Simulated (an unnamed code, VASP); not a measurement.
# LuAl3N4: VASP beside the unnamed code

```
CELL_PARAMETERS angstrom
6.55503 0.00000 0.00000
-3.27751 5.67682 0.00000
0.00000 0.00000 4.59766
ATOMIC_POSITIONS crystal
Lu 0.00000 0.00000 0.50000
Al 0.49901 0.50099 0.50000
Al 0.49901 0.99802 0.50000
Al 0.00198 0.50099 0.50000
N 0.66667 0.33333 0.50000
N 0.18158 0.81842 0.50000
N 0.18158 0.36316 0.50000
N 0.63684 0.81842 0.50000
```

Alike in both runs: functional PBE; k mesh 3 × 3 × 3; occupations gaussian, width 0.15 eV; no spin polarisation.

The unnamed code relaxed the structure, and its values are those at the end. VASP's run is a single point on that final structure, the one shown.

```csv
,VASP,unnamed code
version,VASP 6.6.1,unnamed code
potentials or method,"VASP PAW PBE potentials, release 64 (Lu, Al, N_h)","scalar-relativistic, plane waves, PAW"
plane-wave cutoff (eV),1330,420
valence electrons in the cell,54,54
```

The unnamed code gave:

```
gap on the k mesh at the Fermi level (eV) : 0.86
least direct gap on the mesh (eV)         : 1.20
pressure (GPa)                            : 0.2
rms of the force components (eV/Å)        : 0.005
```

Task: What did VASP give for the same quantities?

Result: gap on the k mesh at the Fermi level (eV): 0.85; least direct gap on the mesh (eV): 1.20; pressure (GPa): 0.2; rms of the force components (eV/Å): 0.028.

The k mesh is coarse, so the values compare programs but aren't converged. Spin-orbit coupling is off throughout.

How long it took:

|  | VASP | unnamed code |
| --- | --- | --- |
| wall time | not given | 92 s |
| run on | 1 core | 1 thread |
| processor | Intel Xeon 6975P-C (Granite Rapids) | Intel Xeon at 2.5 GHz (Skylake/Cascade Lake) |
| launch command | `mpirun -np 1 vasp_std > vasp.out` | `dft run input.yaml --threads 1 --pin off --max-ram 2560MiB --backend cpu --events-out ev --progress --plain --runs-dir out` |

Each time is that of a single run on a shared host, so it is rough. The unnamed code's time covers its whole relaxation, of 12 steps. The unnamed code was a development build.
